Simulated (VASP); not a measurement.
# Ag (Fm-3m) in VASP: single point with PBE

Aim: the single point of Ag with PBE.

Program: VASP 6.6.1. These are calculated values, not measurements. Logs are shortened: lines on timing, memory, paths and dates and some standing lists are left out, and cuts for length are marked.

## Step 1: The cell of the first run

It takes space group Fm-3m (No. 225, cubic). Conventional cell: a = 4.221 Å, b = 4.221 Å, c = 4.221 Å, α = 90.00°, β = 90.00°, γ = 90.00°. Ag (site symmetry m-3m) has 12 Ag at 2.98 Å within 3.9 Å.

## Step 2: Single point, PBE

The input, INCAR:

```
PREC = Accurate ; ENCUT = 500
EDIFF = 1E-6 ; ISMEAR = -1
SIGMA = 1.0 ; LREAL = F
LASPH = T ; NELM = 120
ALGO = Normal ; ISIF = 2
LWAVE = F ; LCHARG = F
GGA = PE ; NBANDS = 102
GGA_COMPAT = F
```

The input, KPOINTS:

```
regular mesh
0
Gamma
  3 3 3
```

The input, POSCAR:

```
Ag
1.0
   -4.2207197366      4.2207197366      4.2207197366
    4.2207197366     -4.2207197366      4.2207197366
    4.2207197366      4.2207197366     -4.2207197366
Ag
16
Direct
    0.0000000000      0.0000000000      0.0000000000
    0.0000000000      0.2500000000      0.7500000000
    0.0000000000      0.5000000000      0.5000000000
    0.0000000000      0.7500000000      0.2500000000
    0.2500000000      0.0000000000      0.7500000000
    0.2500000000      0.2500000000      0.5000000000
    0.2500000000      0.5000000000      0.2500000000
    0.2500000000      0.7500000000      0.0000000000
    0.5000000000      0.0000000000      0.5000000000
    0.5000000000      0.2500000000      0.2500000000
    0.5000000000      0.5000000000      0.0000000000
    0.5000000000      0.7500000000      0.7500000000
    0.7500000000      0.0000000000      0.2500000000
    0.7500000000      0.2500000000      0.0000000000
    0.7500000000      0.5000000000      0.7500000000
    0.7500000000      0.7500000000      0.5000000000
```

Potentials or basis: VASP PAW PBE potentials, release 64 (Ag).

The run is started by

```
> cat potpaw_PBE.64/Ag/POTCAR > POTCAR
> mpirun -np 1 vasp_std > vasp.out
```

OUTCAR:

```text
PREC = Accurate
   ENCUT = 500
   EDIFF = 1E-6
   ISMEAR = -1
   LREAL = F
   LASPH = T
   NELM = 120
   ISIF = 2
   GGA = PE

 ion  position               nearest neighbor table
   1  0.000  0.000  0.000-   2 2.98   4 2.98   5 2.98   6 2.98   7 2.98   8 2.98  10 2.98  13 2.98
                            14 2.98  16 2.98  15 2.98  12 2.98
   2  0.000  0.250  0.750-   1 2.98   3 2.98   5 2.98   6 2.98   7 2.98   8 2.98  11 2.98  14 2.98
                            15 2.98  13 2.98  16 2.98   9 2.98
   3  0.000  0.500  0.500-   2 2.98   4 2.98   5 2.98   6 2.98   7 2.98   8 2.98  12 2.98  15 2.98
                            16 2.98  14 2.98  13 2.98  10 2.98
   4  0.000  0.750  0.250-   1 2.98   3 2.98   5 2.98   6 2.98   7 2.98   8 2.98   9 2.98  13 2.98
                            16 2.98  15 2.98  14 2.98  11 2.98
   5  0.250  0.000  0.750-   1 2.98   2 2.98   6 2.98   8 2.98   9 2.98  10 2.98  11 2.98  12 2.98
                            14 2.98   4 2.98   3 2.98  16 2.98
   6  0.250  0.250  0.500-   2 2.98   3 2.98   5 2.98   7 2.98   9 2.98  10 2.98  11 2.98  12 2.98
                            15 2.98   1 2.98   4 2.98  13 2.98
   7  0.250  0.500  0.250-   3 2.98   4 2.98   6 2.98   8 2.98   9 2.98  10 2.98  11 2.98  12 2.98
                            16 2.98   2 2.98   1 2.98  14 2.98
   8  0.250  0.750  0.000-   1 2.98   4 2.98   5 2.98   7 2.98   9 2.98  10 2.98  11 2.98  12 2.98
                            13 2.98   3 2.98   2 2.98  15 2.98
   9  0.500  0.000  0.500-   2 2.98   5 2.98   6 2.98  10 2.98  12 2.98  13 2.98  14 2.98  15 2.98
                            16 2.98   8 2.98   7 2.98   4 2.98
  10  0.500  0.250  0.250-   3 2.98   6 2.98   7 2.98   9 2.98  11 2.98  13 2.98  14 2.98  15 2.98
                            16 2.98   5 2.98   8 2.98   1 2.98
  11  0.500  0.500  0.000-   4 2.98   7 2.98   8 2.98  10 2.98  12 2.98  13 2.98  14 2.98  15 2.98
                            16 2.98   6 2.98   5 2.98   2 2.98
  12  0.500  0.750  0.750-   1 2.98   5 2.98   8 2.98   9 2.98  11 2.98  13 2.98  14 2.98  15 2.98
                            16 2.98   7 2.98   6 2.98   3 2.98
  13  0.750  0.000  0.250-   1 2.98   2 2.98   3 2.98   4 2.98   6 2.98   9 2.98  10 2.98  14 2.98
                            16 2.98  12 2.98  11 2.98   8 2.98
  14  0.750  0.250  0.000-   1 2.98   2 2.98   3 2.98   4 2.98   7 2.98  10 2.98  11 2.98  13 2.98
                            15 2.98   9 2.98  12 2.98   5 2.98
  15  0.750  0.500  0.750-   1 2.98   2 2.98   3 2.98   4 2.98   8 2.98  11 2.98  12 2.98  14 2.98
                            16 2.98  10 2.98   9 2.98   6 2.98
  16  0.750  0.750  0.500-   1 2.98   2 2.98   3 2.98   4 2.98   5 2.98   9 2.98  12 2.98  13 2.98
                            15 2.98  11 2.98  10 2.98   7 2.98

  LATTYP: Found a body centered cubic cell.
 ALAT       =     8.4414394732

  Lattice vectors:

 A1 = (  -4.2207197366,   4.2207197366,   4.2207197366)
 A2 = (   4.2207197366,  -4.2207197366,   4.2207197366)
 A3 = (   4.2207197366,   4.2207197366,  -4.2207197366)

Analysis of symmetry for initial positions (statically):
=====================================================================
 Subroutine PRICEL returns following result:

  LATTYP: Found a face centered cubic cell.
 ALAT       =     4.2207197366

  Lattice vectors:

 A1 = (   2.1103598683,  -2.1103598683,   0.0000000000)
 A2 = (   0.0000000000,  -2.1103598683,  -2.1103598683)
 A3 = (   2.1103598683,  -0.0000000000,  -2.1103598683)

  16 primitive cells build up your supercell.

 Routine SETGRP: Setting up the symmetry group for a
 body centered cubic supercell.

 Subroutine GETGRP returns: Found 48 space group operations
 (whereof 48 operations were pure point group operations)
 out of a pool of 48 trial point group operations.

The static configuration has the point symmetry O_h .

Analysis of symmetry for dynamics (positions and initial velocities):
=====================================================================
 Subroutine PRICEL returns following result:

  LATTYP: Found a face centered cubic cell.
 ALAT       =     4.2207197366

  Lattice vectors:

 A1 = (   2.1103598683,  -2.1103598683,   0.0000000000)
 A2 = (   0.0000000000,  -2.1103598683,  -2.1103598683)
 A3 = (   2.1103598683,  -0.0000000000,  -2.1103598683)

  16 primitive cells build up your supercell.

 Routine SETGRP: Setting up the symmetry group for a
 body centered cubic supercell.

 Subroutine GETGRP returns: Found 48 space group operations
 (whereof 48 operations were pure point group operations)
 out of a pool of 48 trial point group operations.
[... 27 lines left out ...]

----------------------------------------------------------------------------------------

 KPOINTS: regular mesh

Automatic generation of k-mesh.
 Grid dimensions read from file:
 generate k-points for:    3    3    3

 Generating k-lattice:

  Cartesian coordinates                     Fractional coordinates (reciprocal lattice)
     0.000000000  0.039487736  0.039487736     0.333333333  0.000000000  0.000000000
     0.039487736  0.000000000  0.039487736     0.000000000  0.333333333  0.000000000
     0.039487736  0.039487736  0.000000000     0.000000000  0.000000000  0.333333333

  Length of vectors
     0.055844092  0.055844092  0.055844092

  Shift w.r.t. Gamma in fractional coordinates (k-lattice)
     0.000000000  0.000000000  0.000000000

 Subroutine IBZKPT returns following result:
 ===========================================

 Found      4 irreducible k-points:

 Following reciprocal coordinates:
            Coordinates               Weight
  0.000000  0.000000  0.000000      1.000000
  0.333333  0.000000  0.000000     12.000000
  0.333333  0.333333  0.000000      8.000000
 -0.333333  0.333333  0.333333      6.000000
   k-points           NKPTS =      4   k-points in BZ     NKDIM =      4   number of bands    NBANDS=    102
   number of dos      NEDOS =    301   number of ions     NIONS =     16
   total plane-waves  NPLWV = 157464
   dimension x,y,z NGX =    54 NGY =   54 NGZ =   54
   dimension x,y,z NGXF=   108 NGYF=  108 NGZF=  108
   ions per type =              16
   NGX,Y,Z   is equivalent  to a cutoff of  12.28, 12.28, 12.28 a.u.
   NGXF,Y,Z  is equivalent  to a cutoff of  24.56, 24.56, 24.56 a.u.
 SYSTEM =  unknown system
   PREC   = accura    normal or accurate (medium, high low for compatibility)
   ISTART =      0    job   : 0-new  1-cont  2-samecut
   ICHARG =      2    charge: 1-file 2-atom 10-const
   ISPIN  =      1    spin polarized calculation?
   LNONCOLLINEAR =      F non collinear calculations
   LSORBIT =      F    spin-orbit coupling
   LASPH  =      T    aspherical Exc in radial PAW
   ENCUT  =  500.0 eV  36.75 Ry    6.06 a.u.  13.33 13.33 13.33*2*pi/ulx,y,z
   NELM   =    120;   NELMIN=  2; NELMDL= -5     # of ELM steps
   EDIFF  = 0.1E-05   stopping-criterion for ELM
   LREAL  =      F    real-space projection
   EDIFFG = 0.1E-04   stopping-criterion for IOM
   NSW    =      0    number of steps for IOM
   IBRION =     -1    ionic relax: 0-MD 1-quasi-New 2-CG
   NFREE  =      0    steps in history (QN), initial steepest desc. (CG)
   ISIF   =      2    stress and relaxation
   ISYM   =      2    0-nonsym 1-usesym 2-fastsym
   POTIM  = 0.5000    time-step for ionic-motion
   TEBEG  =    0.0;   TEEND  =   0.0 temperature during run
   PSTRESS=    0.0 pullay stress
   NELECT =     176.0000    total number of electrons
   NUPDOWN=      -1.0000    fix difference up-down
   EMIN   =  10.00;   EMAX   =-10.00  energy-range for DOS
   EFERMI =   0.00;   METHOD = LEGACY
   ISMEAR =    -1;   SIGMA  =   1.00  broadening in eV -4-tet -1-fermi 0-gaus
   EFERMI_NEDOS =   21; number of points for ismear=-14 and -15
   IALGO  =     38    algorithm
   IMIX   =      4    mixing-type and parameters
     AMIX     =   0.40;   BMIX     =  1.00
     AMIX_MAG =   1.60;   BMIX_MAG =  1.00
  volume/ion in A,a.u.               =      18.80       126.85
  Fermi-wavevector in a.u.,A,eV,Ry     =   1.369323  2.587645 25.511539  1.875045
  Thomas-Fermi vector in A             =   2.495208
   LORBIT       =      0    0 simple, 1 ext, 2 COOP (PROOUT), +10 PAW based schemes
   GGA     = PE    functional components
   LHFCALC =     F    Hartree Fock is set to
   AEXX    =    0.0000 exact exchange contribution
   IVDW    =     0    specifies the selected vdW correction
   LEPSILON=     F    determine dielectric tensor
   LRPA    =     F    only Hartree local field effects (RPA)
 non-spin polarized calculation
  energy-cutoff  :      500.00
  volume of cell :      300.76
 maximum number of plane-waves:      7707
 NGX is ok and might be reduce to    54

 number of electron     176.0000093 magnetization

 Free energy of the ion-electron system (eV)
  ---------------------------------------------------
  ext. energy  EPLUGINS =         0.00000000
  ---------------------------------------------------
  free energy    TOTEN  =       -52.55403864 eV

  energy without entropy =      -29.50187307  energy(sigma->0) =      -41.02795585

 E-fermi :   7.4802     XC(G=0): -11.6747

 val. band max:        6.8093981659   @ k =   0.3333   0.0000   0.0000
 cond. band min:       7.6546705961   @ k =   0.3333   0.3333   0.0000
 fundamental gap:      0.8452724301
 Fermi energy:         7.4802138679

 k-point     1 :       0.0000    0.0000    0.0000
  band No.  band energies     occupation
      1       0.0509      1.99881
      2       1.1626      1.99640
      3       1.1626      1.99640
      4       1.1626      1.99640
      5       1.2522      1.99606
      6       1.2522      1.99606
[... 401 lines left out ...]
     99      11.0479      0.05489
    100      11.0479      0.05489
 [bands above 100 left out]

------------------------ aborting loop because EDIFF is reached ----------------------------------------

  FORCE on cell =-STRESS in cart. coord.  units (eV):
  Direction    XX          YY          ZZ          XY          YZ          ZX
  --------------------------------------------------------------------------------------
  -------------------------------------------------------------------------------------
  Total       -0.4067170     -0.4067170     -0.4067170      0.0000000     -0.0000000      0.0000000
  in kB       -2.1666232     -2.1666232     -2.1666232      0.0000000     -0.0000000      0.0000000
  external PRESSURE =      -2.1666232 kB  Pullay stress =       0.0000000 kB

 VOLUME and BASIS-vectors are now :
 -----------------------------------------------------------------------------
  energy-cutoff  :      500.00
  volume of cell :      300.76
      direct lattice vectors                 reciprocal lattice vectors
    -4.220719737  4.220719737  4.220719737     0.000000000  0.118463208  0.118463208
     4.220719737 -4.220719737  4.220719737     0.118463208  0.000000000  0.118463208
     4.220719737  4.220719737 -4.220719737     0.118463208  0.118463208  0.000000000

 POSITION                                       TOTAL-FORCE (eV/Angst)
 -----------------------------------------------------------------------------------
      0.00000      0.00000      0.00000         0.000000     -0.000000      0.000000
      4.22072      2.11036     -2.11036        -0.000000      0.000000      0.000000
      4.22072      0.00000      0.00000        -0.000000     -0.000000      0.000000
      4.22072     -2.11036      2.11036         0.000000     -0.000000     -0.000000
      2.11036      4.22072     -2.11036        -0.000000      0.000000      0.000000
      2.11036      2.11036      0.00000        -0.000000     -0.000000      0.000000
[... 8 lines left out ...]
      2.11036      4.22072      2.11036        -0.000000     -0.000000      0.000000
      2.11036      2.11036      4.22072         0.000000      0.000000     -0.000000
 -----------------------------------------------------------------------------------
    total drift:                                0.000000      0.000000      0.000000

  FREE ENERGIE OF THE ION-ELECTRON SYSTEM (eV)
  ---------------------------------------------------
  free  energy   TOTEN  =       -52.5540386390 eV

  energy  without entropy=      -29.5018730679  energy(sigma->0) =      -41.02795585
```

It took 3.5 min on 1 thread of Intel Xeon (Emerald Rapids), shared host; peak memory 0.41 GiB.

What came out:

| Quantity | Value |
| --- | --- |
| Free energy | -52.5540 eV |
| Pressure | -0.2 GPa |
| Band gap on the k mesh | zero (bands 88 and 89 overlap by 1.22 eV) |

Caveat: so wide a smearing shifts energies and pressures.

The gap in the log of VASP goes by the Fermi energy; the results here count the filled bands.